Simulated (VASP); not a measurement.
Input of a VASP 6.6.1 run:

File INCAR:

```
SYSTEM = Al72AgO108
PREC = Accurate ; ENCUT = 520
EDIFF = 1E-6 ; ISMEAR = -1
SIGMA = 0.01 ; LREAL = Auto
LASPH = .TRUE. ; NELM = 60
ALGO = Normal ; ISIF = 2
LWAVE = .FALSE. ; LCHARG = .FALSE.
GGA = PE ; NBANDS = 534
NELECT = 874.0 ; LUSENCCL = .FALSE.
```

The input KPOINTS:

```
Automatic mesh
0
G
  1 1 1
  0 0 0
```

POSCAR

```
Al72AgO108
1.0
   -7.2118252900     12.4912478100      0.0000000000
  -14.4236505700      0.0000000000      0.0000000000
   -4.8078835200      2.7758328500      8.7484141900
Al O Ag
72 108 1
Direct
    0.1197982257      0.1155424846      0.4707569750
    0.0508513240      0.0476368869      0.2773227178
    0.2795065336      0.2853315630      0.2263045573
    0.2161064484      0.2156930870      0.0292091795
    0.1199010933      0.1160193180      0.9715980308
    0.0521950981      0.0460171341      0.7777965071
[... 173 lines left out ...]
    0.9163616146      0.8132509745      0.8757076235
    0.6355616148      0.3446143641     -0.0370575733
```

Potentials or basis: VASP PAW PBE potentials, release 64 (Al, O, Ag).

The run is started by

```console
$ cat potpaw_PBE.64/Al/POTCAR potpaw_PBE.64/O/POTCAR potpaw_PBE.64/Ag/POTCAR > POTCAR
$ mpirun -np 1 vasp_gam > vasp.out
```

Task: What does it give for the largest force?

Result: 0.960 eV/Å.

Caveat: the k points lie up to 0.72 Å⁻¹ apart; the cell carries a net charge on a neutralising background, which shifts energy and pressure.

Time and hardware: the PBE single point behind this (181 atoms in its input) took 4.5 min of wall time on one NVIDIA H100 GPU, with one MPI rank of AMD EPYC 7R13 (Zen 3). The host and GPU were shared with other jobs.
